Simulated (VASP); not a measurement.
# BiAsSe (Cm) in VASP: further runs

BiAsSe is run at these levels: PBE; tasks: single point.

All numbers are computed with VASP 6.6.1; they aren't measurements. Logs are shortened: lines on timing, memory, paths and dates and some standing lists are left out, and cuts for length are marked.

## Step 1: The cell of the first run

It takes space group Cm (No. 8, monoclinic). Conventional cell: a = 6.765 Å, b = 5.432 Å, c = 5.008 Å, α = 90.00°, β = 91.15°, γ = 90.00°. Bi (site symmetry m) has 3 As at 2.89 to 2.98 Å and 3 Se at 3.04 to 3.29 Å within 3.8 Å. As (site symmetry m) has 2 Se at 2.56 to 2.83 Å and 3 Bi at 2.89 to 2.98 Å within 3.4 Å. Se (site symmetry m) has 2 As at 2.56 to 2.83 Å and 3 Bi at 3.04 to 3.29 Å within 3.4 Å.

The cell was generated, and may not be a known phase.

## Step 2: Single point, PBE

The input, INCAR:

```
PREC = Accurate ; ENCUT = 500
EDIFF = 1E-6 ; ISMEAR = 0
SIGMA = 0.1 ; LREAL = F
LASPH = T ; NELM = 120
ALGO = Normal ; ISIF = 2
LWAVE = F ; LCHARG = F
GGA = PE ; NBANDS = 20
GGA_COMPAT = F
```

The input, KPOINTS:

```
regular mesh
0
Gamma
  4 4 4
```

The input, POSCAR:

```
BiAsSe
1.0
    3.3785918241     -2.7159935630      0.1599626359
    3.3785918241      2.7159935630      0.1599626359
   -0.1365637626      0.0000000000      5.0065448714
Bi As Se
1 1 1
Direct
    0.0187658777      0.0187658777      0.0109041722
    0.4215527691      0.4215527691      0.8066447459
    0.5686813532      0.5686813532      0.2734510719
```

Potentials or basis: VASP PAW PBE potentials, release 64 (Bi_d, As, Se).

Run with:

```bash
$ cat potpaw_PBE.64/Bi_d/POTCAR potpaw_PBE.64/As/POTCAR potpaw_PBE.64/Se/POTCAR > POTCAR
$ mpirun -np 1 vasp_std > vasp.out
```

OUTCAR:

```text
PREC = Accurate
   ENCUT = 500
   EDIFF = 1E-6
   ISMEAR = 0
   LREAL = F
   LASPH = T
   NELM = 120
   ISIF = 2
   GGA = PE

 ion  position               nearest neighbor table
   1  0.019  0.019  0.011-   2 2.89   2 2.98   2 2.98   3 3.04   3 3.04   3 3.29
   2  0.422  0.422  0.807-   3 2.56   3 2.83   1 2.89   1 2.98   1 2.98
   3  0.569  0.569  0.273-   2 2.56   2 2.83   1 3.04   1 3.04   1 3.29

  LATTYP: Found a base centered monoclinic cell.
 ALAT       =     6.7647529914
 B/A-ratio  =     0.8029838093
 C/A-ratio  =     0.7403680607
 COS(beta)  =    -0.0200389920

  Lattice vectors:

 A1 = (  -3.3785918241,   2.7159935630,  -0.1599626359)
 A2 = (  -3.3785918241,  -2.7159935630,  -0.1599626359)
 A3 = (  -0.1365637626,   0.0000000000,   5.0065448714)

Analysis of symmetry for initial positions (statically):
=====================================================================
 Subroutine PRICEL returns:
 Original cell was already a primitive cell.

 Routine SETGRP: Setting up the symmetry group for a
 base centered monoclinic supercell.

 Subroutine GETGRP returns: Found  2 space group operations
 (whereof  2 operations were pure point group operations)
 out of a pool of  4 trial point group operations.

The static configuration has the point symmetry C_1h.

Analysis of symmetry for dynamics (positions and initial velocities):
=====================================================================
 Subroutine PRICEL returns:
 Original cell was already a primitive cell.

 Routine SETGRP: Setting up the symmetry group for a
 base centered monoclinic supercell.

 Subroutine GETGRP returns: Found  2 space group operations
 (whereof  2 operations were pure point group operations)
 out of a pool of  4 trial point group operations.

The dynamic configuration has the point symmetry C_1h.

 Subroutine INISYM returns: Found  2 space group operations
 (whereof  2 operations are pure point group operations),
 and found     1 'primitive' translations

----------------------------------------------------------------------------------------

                                     Primitive cell

  volume of cell :      92.0011

  direct lattice vectors                    reciprocal lattice vectors
     3.378591824 -2.715993563  0.159962636     0.147799773 -0.184094693  0.004031541
[... 82 lines left out ...]
   LNONCOLLINEAR =      F non collinear calculations
   LSORBIT =      F    spin-orbit coupling
   LASPH  =      T    aspherical Exc in radial PAW
   ENCUT  =  500.0 eV  36.75 Ry    6.06 a.u.   7.91  7.91  9.13*2*pi/ulx,y,z
   NELM   =    120;   NELMIN=  2; NELMDL= -5     # of ELM steps
   EDIFF  = 0.1E-05   stopping-criterion for ELM
   LREAL  =      F    real-space projection
   EDIFFG = 0.1E-04   stopping-criterion for IOM
   NSW    =      0    number of steps for IOM
   IBRION =     -1    ionic relax: 0-MD 1-quasi-New 2-CG
   NFREE  =      0    steps in history (QN), initial steepest desc. (CG)
   ISIF   =      2    stress and relaxation
   ISYM   =      2    0-nonsym 1-usesym 2-fastsym
   POTIM  = 0.5000    time-step for ionic-motion
   TEBEG  =    0.0;   TEEND  =   0.0 temperature during run
   PSTRESS=    0.0 pullay stress
   NELECT =      26.0000    total number of electrons
   NUPDOWN=      -1.0000    fix difference up-down
   EMIN   =  10.00;   EMAX   =-10.00  energy-range for DOS
   EFERMI =   0.00;   METHOD = LEGACY
   ISMEAR =     0;   SIGMA  =   0.10  broadening in eV -4-tet -1-fermi 0-gaus
   EFERMI_NEDOS =   21; number of points for ismear=-14 and -15
   IALGO  =     38    algorithm
   IMIX   =      4    mixing-type and parameters
     AMIX     =   0.40;   BMIX     =  1.00
     AMIX_MAG =   1.60;   BMIX_MAG =  1.00
  volume/ion in A,a.u.               =      30.67       206.95
  Fermi-wavevector in a.u.,A,eV,Ry     =   1.074323  2.030176 15.703438  1.154170
  Thomas-Fermi vector in A             =   2.210148
   LORBIT       =      0    0 simple, 1 ext, 2 COOP (PROOUT), +10 PAW based schemes
   GGA     = PE    functional components
   LHFCALC =     F    Hartree Fock is set to
   AEXX    =    0.0000 exact exchange contribution
   IVDW    =     0    specifies the selected vdW correction
   LEPSILON=     F    determine dielectric tensor
   LRPA    =     F    only Hartree local field effects (RPA)
 non-spin polarized calculation
 Gauss-broadening in eV      SIGMA  =   0.10
  energy-cutoff  :      500.00
  volume of cell :       92.00
 maximum number of plane-waves:      2350
   NGX = 15   NGY = 15   NGZ = 19

 number of electron      26.0000002 magnetization

 Free energy of the ion-electron system (eV)
  ---------------------------------------------------
  ext. energy  EPLUGINS =         0.00000000
  ---------------------------------------------------
  free energy    TOTEN  =       -11.91915207 eV

  energy without entropy =      -11.91343453  energy(sigma->0) =      -11.91629330

 E-fermi :   3.9599     XC(G=0):  -8.9399

 val. band max:        3.9213560474   @ k =   0.2500   0.2500   0.5000
 cond. band min:       3.9995825494   @ k =  -0.0000  -0.0000   0.2500
 fundamental gap:      0.0782265020
 Fermi energy:         3.9599315900

 k-point     1 :       0.0000    0.0000    0.0000
  band No.  band energies     occupation
      1     -19.0505      2.00000
      2     -19.0263      2.00000
      3     -19.0179      2.00000
      4     -18.9871      2.00000
      5     -18.9764      2.00000
      6     -10.2300      2.00000
[... 541 lines left out ...]
     19      12.8674      0.00000
     20      13.0906      0.00000

------------------------ aborting loop because EDIFF is reached ----------------------------------------

  FORCE on cell =-STRESS in cart. coord.  units (eV):
  Direction    XX          YY          ZZ          XY          YZ          ZX
  --------------------------------------------------------------------------------------
  -------------------------------------------------------------------------------------
  Total        0.0678220     -0.0185079      0.0109375      0.0000000      0.0000000      0.1232232
  in kB        1.1811032     -0.3223099      0.1904746      0.0000000      0.0000000      2.1459029
  external PRESSURE =       0.3497559 kB  Pullay stress =       0.0000000 kB

 VOLUME and BASIS-vectors are now :
 -----------------------------------------------------------------------------
  energy-cutoff  :      500.00
  volume of cell :       92.00
      direct lattice vectors                 reciprocal lattice vectors
     3.378591824 -2.715993563  0.159962636     0.147799773 -0.184094693  0.004031541
     3.378591824  2.715993563  0.159962636     0.147799773  0.184094693  0.004031541
    -0.136563763  0.000000000  5.006544871    -0.009444614  0.000000000  0.199480926

 POSITION                                       TOTAL-FORCE (eV/Angst)
 -----------------------------------------------------------------------------------
      0.12532      0.00000      0.06060        -0.004962      0.000000      0.004898
      2.73835      0.00000      4.17337        -0.038457      0.000000     -0.004303
      3.80534      0.00000      1.55098         0.043419      0.000000     -0.000595
 -----------------------------------------------------------------------------------
    total drift:                               -0.000527      0.000000      0.000497

  FREE ENERGIE OF THE ION-ELECTRON SYSTEM (eV)
  ---------------------------------------------------
  free  energy   TOTEN  =       -11.9191520718 eV

  energy  without entropy=      -11.9134345255  energy(sigma->0) =      -11.91629330
```

stdout:

```text
POSCAR found type information on POSCAR BiAsSe
 POSCAR found :  3 types and       3 ions
 scaLAPACK will be used
 LDA part: xc-table for (Slater+PW92), standard interpolation
 POSCAR, INCAR and KPOINTS ok, starting setup
 FFT: planning ... GRIDC
 FFT: planning ... GRID_SOFT
 FFT: planning ... GRID
 WAVECAR not read
 entering main loop
```

Wall time 31 s (1 thread of Intel Xeon 8481C, shared host); peak memory 0.21 GiB.

Results:

| Property | Result |
| --- | --- |
| Free energy | -11.9192 eV |
| Pressure | 0.0 GPa |
| Largest force | 0.043 eV/Å |
| Band gap on the k mesh | zero (bands 13 and 14 overlap by 1.21 eV) |

Forces in eV/Å, atoms in the order of the input:
```
Bi  -0.005  0.000  0.005
As  -0.038  0.000 -0.004
Se   0.043  0.000 -0.001
```

Stress tensor (GPa, compression positive):
```
 0.12  0.00  0.21
 0.00 -0.03  0.00
 0.21  0.00  0.02
```

Caveat: the k points lie up to 0.37 Å⁻¹ apart, too coarse for converged energies and pressures of a metal; spin-orbit coupling is left out, which moves the levels of the heavy elements.

## Step 3: Single point, PBE

This run uses another cell than the first one, of 25.12 Å³/atom.

INCAR is that of step 2.

The input, KPOINTS:

```
Automatic mesh
0
Gamma
  4 4 4
```

The input, POSCAR:

```
BiAsSe
1.0
    3.0947396600     -2.9148980800      0.0000000000
    3.0947396600      2.9148980800      0.0000000000
   -0.3228305700      0.0000000000      4.1764967700
Bi As Se
1 1 1
Direct
    0.0000000000      0.0000000000      0.0000000000
    0.4260000000      0.4260000000      0.6349999900
    0.5830000000      0.5830000000      0.4560000000
```

Potentials or basis: VASP PAW PBE potentials, release 64 (Bi_d, As, Se).

Run with:

```bash
$ cat potpaw_PBE.64/Bi_d/POTCAR potpaw_PBE.64/As/POTCAR potpaw_PBE.64/Se/POTCAR > POTCAR
$ mpirun -np 1 vasp_std > vasp.out
```

Wall time 30 s (1 thread of Intel Xeon 8481C, shared host); peak memory 0.19 GiB.

The run converged. Its results:

```yaml
Free_energy: 34.2675 eV
Pressure: 170.3 GPa
Largest_force: 186.807 eV/Å
Band_gap_on_the_k_mesh: zero (bands 13 and 14 overlap by 0.13 eV)
```

Forces in eV/Å, atoms in the order of the input:
```
Bi     0.577    0.000    0.051
As  -151.213    0.000  109.689
Se   150.636    0.000 -109.740
```

Stress tensor (GPa, compression positive):
```
 330.84    0.00 -237.22
   0.00    3.71    0.00
-237.22    0.00  176.27
```

Levels at points of the mesh, in eV from the Fermi level:
```
           k point  band 10  band 11  band 12  band 13  band 14  band 15  band 16  band 17
(0.00, 0.00, 0.00)    -8.14    -2.47    -0.79    -0.66     0.88     0.96     1.24     5.31
(0.50, 0.00, 0.00)    -7.72    -4.77    -1.25    -0.89     1.03     1.87     3.43     4.72
(0.50, 0.50, 0.00)    -7.88    -3.18    -0.72    -0.64     0.88     1.12     2.27     4.27
(0.00, 0.00, 0.50)    -7.83    -4.57    -1.33    -1.05     1.27     1.85     3.40     4.59
(0.50, 0.00, 0.50)    -7.95    -3.01    -0.74    -0.45     0.71     0.93     2.34     4.04
(0.50, 0.50, 0.50)    -8.81    -4.55    -2.86    -2.69     1.41     4.45     4.71     6.32
```

Caveat: the k points lie up to 0.38 Å⁻¹ apart; atoms lie so close that the PAW spheres overlap strongly, which falsifies energies and pressures; spin-orbit coupling is left out, which moves the levels of the heavy elements; forces of over 1 eV/Å act on the atoms, so gaps and moduli don't describe the material at rest.

The gap in the log of VASP goes by the Fermi energy; the results here count the filled bands.